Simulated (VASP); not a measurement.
# RuCNO (Cmmm) in VASP: single point with PBE

Aim: the single point of RuCNO with PBE.

All numbers are computed with VASP 6.6.1; they aren't measurements. Logs are shortened: lines on timing, memory, paths and dates and some standing lists are left out, and cuts for length are marked.

**1. The cell of the first run**

Symmetry: Cmmm, No. 65, orthorhombic system. The conventional cell has a = 5.069 Å, b = 5.329 Å, c = 3.785 Å, α = 90.00°, β = 90.00°, γ = 90.00°. Within 2.5 Å of Ru (site symmetry mmm) lie 2 N at 1.89 Å. Within 2.5 Å of C (site symmetry mmm) lie 2 O at 1.89 Å. Within 2.5 Å of N (site symmetry mmm) lie 2 Ru at 1.89 Å. O (site symmetry mmm) has 2 C at 1.89 Å within 2.5 Å.

**2. Single point, PBE, collinear spin, ferromagnetic start (Ag replaced by Ru, lengths x 1.002, strained)**

INCAR

```
PREC     = Accurate       # precision mode
ENCUT    = 520            # plane-wave cutoff, eV
EDIFF    = 1E-7           # SCF threshold, eV
ISMEAR   = 0              # smearing method
SIGMA    = 0.1            # smearing width, eV
LREAL    = F              # projectors in reciprocal space
LASPH    = T              # aspherical terms in the spheres
NELM     = 150            # most SCF steps
ALGO     = Normal         # electronic algorithm
ISIF     = 2              # what is computed and relaxed
LWAVE    = F              # write WAVECAR
LCHARG   = F              # write CHGCAR
ISPIN    = 2              # spin polarisation
MAGMOM   = 1 0 0 0        # initial moments
LORBIT   = 11             # projections on sites
LMAXMIX  = 4              # l up to which the mixer works
GGA      = PE             # functional
NBANDS   = 26             # bands
```

KPOINTS

```
regular mesh
0
Gamma
  6 6 6
```

POSCAR

```
RuCNO
1.0
    2.5345426206     -2.6647022088      0.0000000000
    2.5345426206      2.6647022088      0.0000000000
    0.0000000000      0.0000000000      3.7854428632
Ru C N O
1 1 1 1
Direct
    0.0000000000      0.0000000000      0.0000000000
    0.5000000000      0.5000000000      0.0000000000
    0.0000000000      0.0000000000      0.5000000000
    0.5000000000      0.5000000000      0.5000000000
```

Potentials or basis: VASP PAW PBE potentials, release 64 (Ru_pv, C, N, O).

Command:

```sh
$ cat potpaw_PBE.64/Ru_pv/POTCAR potpaw_PBE.64/C/POTCAR potpaw_PBE.64/N/POTCAR potpaw_PBE.64/O/POTCAR > POTCAR
$ mpirun -np 1 vasp_std > vasp.out
```

OUTCAR:

```text
PREC = Accurate
   ENCUT = 520
   EDIFF = 1E-7
   ISMEAR = 0
   LREAL = F
   LASPH = T
   NELM = 150
   ISIF = 2
   ISPIN = 2
   LORBIT = 11
   GGA = PE

 ion  position               nearest neighbor table
   1  0.000  0.000  0.000-   3 1.89   3 1.89   2 2.53   2 2.53   2 2.66   2 2.66
   2  0.500  0.500  0.000-   4 1.89   4 1.89   1 2.53   1 2.53   1 2.66   1 2.66
   3  0.000  0.000  0.500-   1 1.89   1 1.89
   4  0.500  0.500  0.500-   2 1.89   2 1.89

  LATTYP: Found a base centered orthorhombic cell.
 ALAT       =     5.0690852412
 B/A-ratio  =     1.0513542708
 C/A-ratio  =     0.7467704099

  Lattice vectors:

 A1 = (   2.5345426206,  -2.6647022088,   0.0000000000)
 A2 = (   2.5345426206,   2.6647022088,   0.0000000000)
 A3 = (   0.0000000000,   0.0000000000,   3.7854428632)

Analysis of symmetry for initial positions (statically):
=====================================================================
 Subroutine PRICEL returns:
 Original cell was already a primitive cell.

 Routine SETGRP: Setting up the symmetry group for a
 base centered orthorhombic supercell.

 Subroutine GETGRP returns: Found  8 space group operations
 (whereof  8 operations were pure point group operations)
 out of a pool of  8 trial point group operations.

The static configuration has the point symmetry D_2h.

Analysis of symmetry for dynamics (positions and initial velocities):
=====================================================================
 Subroutine PRICEL returns:
 Original cell was already a primitive cell.

 Routine SETGRP: Setting up the symmetry group for a
 base centered orthorhombic supercell.

 Subroutine GETGRP returns: Found  8 space group operations
 (whereof  8 operations were pure point group operations)
 out of a pool of  8 trial point group operations.

The dynamic configuration has the point symmetry D_2h.

Analysis of structural, dynamic, and magnetic symmetry:
=====================================================================
 Subroutine PRICEL returns:
 Original cell was already a primitive cell.

 Routine SETGRP: Setting up the symmetry group for a
 base centered orthorhombic supercell.

 Subroutine GETGRP returns: Found  8 space group operations
 (whereof  8 operations were pure point group operations)
 out of a pool of  8 trial point group operations.

The overall configuration has the point symmetry D_2h.

 Subroutine INISYM returns: Found  8 space group operations
 (whereof  8 operations are pure point group operations),
 and found     1 'primitive' translations

----------------------------------------------------------------------------------------

                                     Primitive cell

  volume of cell :      51.1323

  direct lattice vectors                    reciprocal lattice vectors
     2.534542621 -2.664702209  0.000000000     0.197274252 -0.187638228  0.000000000
     2.534542621  2.664702209  0.000000000     0.197274252  0.187638228  0.000000000
     0.000000000  0.000000000  3.785442863     0.000000000  0.000000000  0.264169883

  length of vectors
     3.677573134  3.677573134  3.785442863     0.272259500  0.272259500  0.264169883

  position of ions in fractional coordinates (direct lattice)
     0.000000000  0.000000000  0.000000000
     0.500000000  0.500000000  0.000000000
     0.000000000  0.000000000  0.500000000
     0.500000000  0.500000000  0.500000000

  ion indices of the primitive-cell ions
   primitive index   ion index
                 1           1
                 2           2
                 3           3
                 4           4

----------------------------------------------------------------------------------------

 KPOINTS: regular mesh

Automatic generation of k-mesh.
 Grid dimensions read from file:
 generate k-points for:    6    6    6

 Generating k-lattice:

  Cartesian coordinates                     Fractional coordinates (reciprocal lattice)
     0.032879042 -0.031273038  0.000000000     0.166666667  0.000000000  0.000000000
     0.032879042  0.031273038  0.000000000     0.000000000  0.166666667  0.000000000
     0.000000000  0.000000000  0.044028314     0.000000000  0.000000000  0.166666667

  Length of vectors
     0.045376583  0.045376583  0.044028314

  Shift w.r.t. Gamma in fractional coordinates (k-lattice)
     0.000000000  0.000000000  0.000000000

 Subroutine IBZKPT returns following result:
 ===========================================

 Found     52 irreducible k-points:

 Following reciprocal coordinates:
            Coordinates               Weight
  0.000000  0.000000  0.000000      1.000000
  0.166667  0.000000  0.000000      4.000000
  0.333333  0.000000  0.000000      4.000000
  0.500000  0.000000  0.000000      2.000000
  0.166667  0.166667  0.000000      2.000000
  0.333333  0.166667  0.000000      4.000000
[... 16 lines left out ...]
  0.333333  0.333333  0.166667      4.000000
  0.500000  0.333333  0.166667      8.000000
 [... further k-points ...]
   k-points           NKPTS =     52   k-points in BZ     NKDIM =     52   number of bands    NBANDS=     26
   number of dos      NEDOS =    301   number of ions     NIONS =      4
   total plane-waves  NPLWV =  21952
   dimension x,y,z NGX =    28 NGY =   28 NGZ =   28
   dimension x,y,z NGXF=    56 NGYF=   56 NGZF=   56
   ions per type =               1   1   1   1
   NGX,Y,Z   is equivalent  to a cutoff of  12.66, 12.66, 12.30 a.u.
   NGXF,Y,Z  is equivalent  to a cutoff of  25.31, 25.31, 24.59 a.u.
 SYSTEM =  unknown system
   PREC   = accura    normal or accurate (medium, high low for compatibility)
   ISTART =      0    job   : 0-new  1-cont  2-samecut
   ICHARG =      2    charge: 1-file 2-atom 10-const
   ISPIN  =      2    spin polarized calculation?
   LNONCOLLINEAR =      F non collinear calculations
   LSORBIT =      F    spin-orbit coupling
   LASPH  =      T    aspherical Exc in radial PAW
   ENCUT  =  520.0 eV  38.22 Ry    6.18 a.u.   6.84  6.84  7.04*2*pi/ulx,y,z
   NELM   =    150;   NELMIN=  2; NELMDL= -5     # of ELM steps
   EDIFF  = 0.1E-06   stopping-criterion for ELM
   LREAL  =      F    real-space projection
   EDIFFG = 0.1E-05   stopping-criterion for IOM
   NSW    =      0    number of steps for IOM
   IBRION =     -1    ionic relax: 0-MD 1-quasi-New 2-CG
   NFREE  =      0    steps in history (QN), initial steepest desc. (CG)
   ISIF   =      2    stress and relaxation
   ISYM   =      2    0-nonsym 1-usesym 2-fastsym
   POTIM  = 0.5000    time-step for ionic-motion
   TEBEG  =    0.0;   TEEND  =   0.0 temperature during run
   PSTRESS=    0.0 pullay stress
   NELECT =      29.0000    total number of electrons
   NUPDOWN=      -1.0000    fix difference up-down
   EMIN   =  10.00;   EMAX   =-10.00  energy-range for DOS
   EFERMI =   0.00;   METHOD = LEGACY
   ISMEAR =     0;   SIGMA  =   0.10  broadening in eV -4-tet -1-fermi 0-gaus
   EFERMI_NEDOS =   21; number of points for ismear=-14 and -15
   IALGO  =     38    algorithm
   IMIX   =      4    mixing-type and parameters
     AMIX     =   0.40;   BMIX     =  1.00
     AMIX_MAG =   1.60;   BMIX_MAG =  1.00
  volume/ion in A,a.u.               =      12.78        86.26
  Fermi-wavevector in a.u.,A,eV,Ry     =   1.355114  2.560794 24.984841  1.836334
  Thomas-Fermi vector in A             =   2.482229
   LORBIT       =     11    0 simple, 1 ext, 2 COOP (PROOUT), +10 PAW based schemes
   GGA     = PE    functional components
   LHFCALC =     F    Hartree Fock is set to
   AEXX    =    0.0000 exact exchange contribution
   IVDW    =     0    specifies the selected vdW correction
   LEPSILON=     F    determine dielectric tensor
   LRPA    =     F    only Hartree local field effects (RPA)
 spin polarized calculation
 Gauss-broadening in eV      SIGMA  =   0.10
  energy-cutoff  :      520.00
  volume of cell :       51.13
 maximum number of plane-waves:      1397
   NGX = 13   NGY = 13   NGZ = 15

 number of electron      28.9999999 magnetization       0.0444002

 number of electron      28.9999998 magnetization      -0.0011365

 Free energy of the ion-electron system (eV)
  ---------------------------------------------------
  ext. energy  EPLUGINS =         0.00000000
  ---------------------------------------------------
  free energy    TOTEN  =       -24.49690589 eV

  energy without entropy =      -24.47837561  energy(sigma->0) =      -24.48764075

 E-fermi :   3.6179     XC(G=0): -10.8517

 val. band max:        3.6024428043   @ k =   0.5000   0.3333   0.3333
 cond. band min:       3.6187041409   @ k =   0.5000   0.5000   0.0000
 fundamental gap:      0.0162613367
 Fermi energy:         3.6179364811

 spin component 1

 k-point     1 :       0.0000    0.0000    0.0000
  band No.  band energies     occupation
      1     -39.8477      1.00000
      2     -39.0862      1.00000
      3     -39.0748      1.00000
      4     -13.8964      1.00000
      5     -10.6466      1.00000
      6      -4.4568      1.00000
[... 18 lines left out ...]
     25      18.2725      0.00000
     26      19.7861      0.00000
[... 644 lines left out ...]
      4     -13.5114      1.00000
      5     -10.5411      1.00000
      6      -4.8871      1.00000
[... 18 lines left out ...]
     25      17.0273      0.00000
     26      18.1309      0.00000

 [... further k-points ...]

 spin component 2

 k-point     1 :       0.0000    0.0000    0.0000
  band No.  band energies     occupation
      1     -39.8481      1.00000
      2     -39.0871      1.00000
      3     -39.0756      1.00000
      4     -13.8964      1.00000
      5     -10.6465      1.00000
      6      -4.4572      1.00000
[... 18 lines left out ...]
     25      18.2724      0.00000
     26      19.7856      0.00000
[... 644 lines left out ...]
      4     -13.5114      1.00000
      5     -10.5410      1.00000
      6      -4.8873      1.00000
[... 18 lines left out ...]
     25      17.0271      0.00000
     26      18.1308      0.00000

 [... further k-points ...]
[... 5 lines left out ...]
  --------------------------------------------------------------------------------------
  -------------------------------------------------------------------------------------
  Total       -6.8400918     -5.6241104    -13.4376567     -0.0000000      0.0000000      0.0000000
  in kB     -214.3273237   -176.2257819   -421.0553146     -0.0000000      0.0000000      0.0000000
  external PRESSURE =    -270.5361401 kB  Pullay stress =       0.0000000 kB

 VOLUME and BASIS-vectors are now :
 -----------------------------------------------------------------------------
  energy-cutoff  :      520.00
  volume of cell :       51.13
      direct lattice vectors                 reciprocal lattice vectors
     2.534542621 -2.664702209  0.000000000     0.197274252 -0.187638228  0.000000000
     2.534542621  2.664702209  0.000000000     0.197274252  0.187638228  0.000000000
     0.000000000  0.000000000  3.785442863     0.000000000  0.000000000  0.264169883

 POSITION                                       TOTAL-FORCE (eV/Angst)
 -----------------------------------------------------------------------------------
      0.00000      0.00000      0.00000         0.000000     -0.000000      0.000000
      2.53454      0.00000      0.00000         0.000000      0.000000      0.000000
      0.00000      0.00000      1.89272         0.000000      0.000000      0.000000
      2.53454      0.00000      1.89272        -0.000000     -0.000000      0.000000
 -----------------------------------------------------------------------------------
    total drift:                                0.000000      0.000000      0.000000

  FREE ENERGIE OF THE ION-ELECTRON SYSTEM (eV)
  ---------------------------------------------------
  free  energy   TOTEN  =       -24.4969058948 eV

  energy  without entropy=      -24.4783756070  energy(sigma->0) =      -24.48764075

 total charge

# of ion       s       p       d       tot
------------------------------------------
    1        0.287   6.250   5.835  12.372
    2        0.957   1.027   0.000   1.984
    3        1.330   2.206   0.000   3.536
    4        1.618   3.112   0.000   4.730
--------------------------------------------------
tot          4.193  12.595   5.835  22.623

 magnetization (x)

# of ion       s       p       d       tot
------------------------------------------
    1       -0.000  -0.000  -0.001  -0.001
    2       -0.000  -0.000   0.000  -0.000
    3        0.000   0.000   0.000   0.000
    4        0.000   0.000   0.000   0.000
--------------------------------------------------
tot         -0.000  -0.000  -0.001  -0.001
```

Run time: 8.6 min. Hardware: 1 thread of AMD EPYC 7R13, shared host; peak memory 0.22 GiB.

What came out:

* Free energy: -24.4969 eV
* Pressure: -27.1 GPa
* Net moment: 0.00 μB per cell
* Valence electrons inside the program's atomic spheres: Ru 12.37; C 1.98; N 3.54; O 4.73

Caveat: the cell differs from its parent crystal (Ag replaced by Ru, lengths x 1.002, strained).
